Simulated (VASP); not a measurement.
Crystal: TaMo2C3.

```
CELL_PARAMETERS angstrom
3.46456 0.00000 0.00000
0.00000 3.46456 0.00000
0.00000 0.00000 6.85997
ATOMIC_POSITIONS crystal
Ta 0.50000 0.50000 0.33716
Mo 0.00000 0.00000 0.66035
Mo 0.50000 0.50000 0.95610
C 0.00000 0.00000 0.36134
C 0.00000 0.50000 0.80964
C 0.50000 0.00000 0.80964
```

The cell was generated, and may not be a known phase.

* Program: VASP 6.6.1
* Task: relaxation of cell and atoms
* Functional: PBE
* Potentials or basis: VASP PAW PBE potentials, release 64 (Ta_pv, Mo_sv, C)
* Cutoff: 600 eV
* k mesh: 6 × 6 × 4
* Occupations: gaussian, width 0.1 eV
* Spin: no spin polarisation

At the start: pressure 0.2 GPa; volume 13.72 Å³/atom.

How do energy, volume and symmetry change on relaxing?

Over 33 steps the energy falls by 174.3 meV/atom and the volume is 12.50 Å³/atom (-8.9 %); space group P4mm (No. 99, to 0.1 Å) before and after.

The path:
| step | energy change (eV) | largest force (eV/Å) | pressure (GPa) | volume (Å³) |
| --- | --- | --- | --- | --- |
| 1 | 0.0000 | 0.8315 | 0.21 | 82.34 |
| 2 | -0.0433 | 0.2782 | -2.32 | 82.55 |
| 3 | -0.0435 | 0.3553 | -2.49 | 82.57 |
| 4 | -0.0771 | 0.4858 | -1.29 | 81.76 |
| 5 | -0.1597 | 0.6759 | 2.62 | 79.31 |
| 6 | -0.4281 | 1.7146 | 11.63 | 74.24 |
| 7 | 0.4663 | 2.6138 | 50.42 | 63.61 |
| 8 | -0.5631 | 1.5090 | 17.15 | 71.69 |
| 9 | -0.5288 | 1.6229 | 23.87 | 69.42 |
| 10 | -0.5589 | 1.4797 | 21.38 | 70.20 |
| 11 | -0.5634 | 1.4864 | 21.50 | 70.14 |
| 12 | -0.5748 | 1.4876 | 21.79 | 69.95 |
| 13 | -0.5881 | 1.4573 | 22.46 | 69.56 |
| 14 | -0.5745 | 1.4153 | 24.14 | 68.76 |
| 15 | -0.5895 | 1.4280 | 22.99 | 69.28 |
| 16 | -0.6056 | 1.3816 | 22.46 | 69.37 |
| 17 | -0.6516 | 1.2440 | 20.89 | 69.66 |
| 18 | -0.7341 | 0.9747 | 17.84 | 70.25 |
| 19 | -0.8620 | 0.6636 | 12.06 | 71.42 |
| 20 | -0.9798 | 0.6712 | 1.76 | 73.80 |
| 21 | -0.9828 | 0.6703 | 0.05 | 74.24 |
| 22 | -0.9828 | 0.6702 | -0.34 | 74.35 |
| 23 | -0.9870 | 0.6520 | -0.35 | 74.37 |
| 24 | -0.9982 | 0.6022 | -0.35 | 74.45 |
| 25 | -1.0150 | 0.5139 | -0.32 | 74.61 |
| 26 | -1.0291 | 0.4075 | -0.07 | 74.93 |
| 27 | -1.0293 | 0.3999 | -0.02 | 74.96 |
| 28 | -1.0348 | 0.3331 | -0.13 | 74.99 |
| 29 | -1.0443 | 0.1106 | -0.45 | 75.08 |
| 30 | -1.0449 | 0.1234 | -0.55 | 75.11 |
| 31 | -1.0451 | 0.0605 | 0.65 | 74.81 |
| 32 | -1.0454 | 0.0408 | 0.13 | 74.94 |
| 33 | -1.0456 | 0.0279 | 0.02 | 74.99 |

Final structure:
```
Ta Mo C
1.0
     3.03613    0.00000    0.00000
     0.00000    3.03613    0.00000
     0.00000    0.00000    8.13456
Ta Mo C
1 2 3
Direct
  0.50000 0.50000 0.35348
  0.00000 0.00000 0.62593
  0.50000 0.50000 0.98796
  0.00000 0.00000 0.34843
  0.00000 0.50000 0.80921
  0.50000 0.00000 0.80921
```

Caveat: a cell axis changed by over 15 % at a fixed basis, so the end point is rough; an odd number of electrons without spin polarisation forces a metal; a magnetic or distorted state may lie lower.

Time and hardware: the PBE cell relaxation behind this (6 atoms in its input) took 34 min on one MPI rank of AMD EPYC 7R43 (Zen 3). The command was `mpirun -np 1 vasp_std > vasp.out`. The host was shared, so the time is rough.
